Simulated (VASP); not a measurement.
The system is SrB.

```
Sr B
1.0
     2.91160   -2.38431    0.00000
     2.91160    2.38431    0.00000
    -0.90329    0.00000    3.45371
Sr B
1 1
Cartesian
  2.9116 0.0000 0.0000
  -0.4516 0.0000 1.7269
```

| Property | Result |
| --- | --- |
| Program | VASP 6.6.1 |
| Task | relaxation of cell and atoms |
| Functional | PBE |
| Potentials or basis | VASP PAW PBE potentials, release 64 (Sr_sv, B) |
| Cutoff | 500 eV |
| k mesh | 6 × 6 × 6 |
| Occupations | gaussian, width 0.1 eV |
| Spin | no spin polarisation |

At the start: pressure -0.9 GPa; volume 23.98 Å³/atom.

Q: How do energy, volume and symmetry change on relaxing?

A: Over 13 steps the energy falls by 138.3 meV/atom and the volume is 21.69 Å³/atom (-9.5 %); space group C2/m (No. 12, to 0.1 Å) before, Pm-3m (No. 221, to 0.1 Å).

The path:
```csv
step,energy change (eV),largest force (eV/Å),pressure (GPa),volume (Å³)
1,0.0000,0.0000,-0.88,47.95
2,-0.0453,0.0000,-0.65,47.02
3,-0.1792,0.0000,0.33,44.02
4,0.0573,0.0000,9.13,37.12
5,-0.2183,0.0000,1.27,42.60
6,-0.2255,0.0000,2.49,41.22
7,-0.2415,0.0000,1.60,41.80
8,-0.2416,0.0000,1.64,41.76
9,-0.2598,0.0000,0.66,42.69
10,-0.2696,0.0000,-1.06,44.55
11,-0.2703,0.0000,-0.73,44.17
12,-0.2748,0.0000,-0.37,43.79
13,-0.2765,0.0000,0.03,43.38
```

Final structure:
```cif
data_structure
_symmetry_space_group_name_H-M 'P 1'
_symmetry_Int_Tables_number 1
_cell_length_a 3.5136
_cell_length_b 3.5136
_cell_length_c 3.5136
_cell_angle_alpha 90.105
_cell_angle_beta 90.105
_cell_angle_gamma 89.699
_cell_volume 43.38
loop_
_atom_site_label
_atom_site_type_symbol
_atom_site_fract_x
_atom_site_fract_y
_atom_site_fract_z
_atom_site_occupancy
Sr1 Sr 0.50000 0.50000 0.00000 1
B1 B 0.00000 0.00000 0.50000 1
```

Caveat: an odd number of electrons without spin polarisation forces a metal; a magnetic or distorted state may lie lower.

The PBE cell relaxation behind this (2 atoms in its input) needed 3.3 min of wall time on one MPI rank of Intel Xeon Platinum 8375C (Ice Lake). The command was `mpirun -np 1 vasp_std > vasp.out`. The host was shared, so the time is rough.
